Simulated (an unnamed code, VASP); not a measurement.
# MnSi: VASP beside the unnamed code

```
Mn Si
1.0
     4.55613    0.00000    0.00000
     0.00000    4.55613    0.00000
     0.00000    0.00000    4.55613
Mn Si
4 4
Direct
  0.13563 0.13563 0.13563
  0.36437 0.86437 0.63563
  0.63563 0.36437 0.86437
  0.86437 0.63563 0.36437
  0.84488 0.84488 0.84488
  0.65512 0.15512 0.34488
  0.34488 0.65512 0.15512
  0.15512 0.34488 0.65512
```

Alike in both runs: functional PBE; k mesh 7 × 7 × 7; occupations fermi-dirac, width 0.05 eV; collinear spin.

The unnamed code relaxed the structure, and its values are those at the end. VASP's run is a single point on that final structure, the one shown.

```csv
,VASP,unnamed code
version,VASP 6.6.1,unnamed code
potentials or method,"VASP PAW PBE potentials, release 64 (Mn_pv, Si)","plane-wave PAW, scalar-relativistic"
plane-wave cutoff (eV),520,420
valence electrons in the cell,68,76
```

VASP gave:

```
pressure (GPa)                                                : -5.0
rms of the force components (eV/Å)                            : 0.006
net moment per atom (μB)                                      : 0.50
size of the moment on the site where the two differ most (μB) : 1.06
```

**Question.** Estimate the unnamed code's values.

**Answer.** Pressure (GPa): -5.0; rms of the force components (eV/Å): 0.001; net moment per atom (μB): 0.50; size of the moment on the site where the two differ most (μB): 1.01.

Site moments also hang on the region over which each program counts them. VASP's potentials hold 68 valence electrons a cell and the unnamed code's 76, so a difference there can come from the potentials and not from the codes. The unnamed code's warnings: stress scf threshold loose.

Cost of the runs:

|  | VASP | unnamed code |
| --- | --- | --- |
| wall time | not given | 98 s |
| run on | 1 core | 1 thread |
| processor | Intel Xeon Platinum 8488C (Sapphire Rapids) | Arm Neoverse V2 |
| launch command | `mpirun -np 1 vasp_std > vasp.out` | `dft run input.yaml --threads 1 --pin off --max-ram 3072MiB --backend cpu --events-out ev --progress --plain --runs-dir out` |

Each time is that of a single run on a shared host, so it is rough. The unnamed code's time covers its whole relaxation, of 4 steps. The unnamed code was a development build. These times show the scale of the cost.
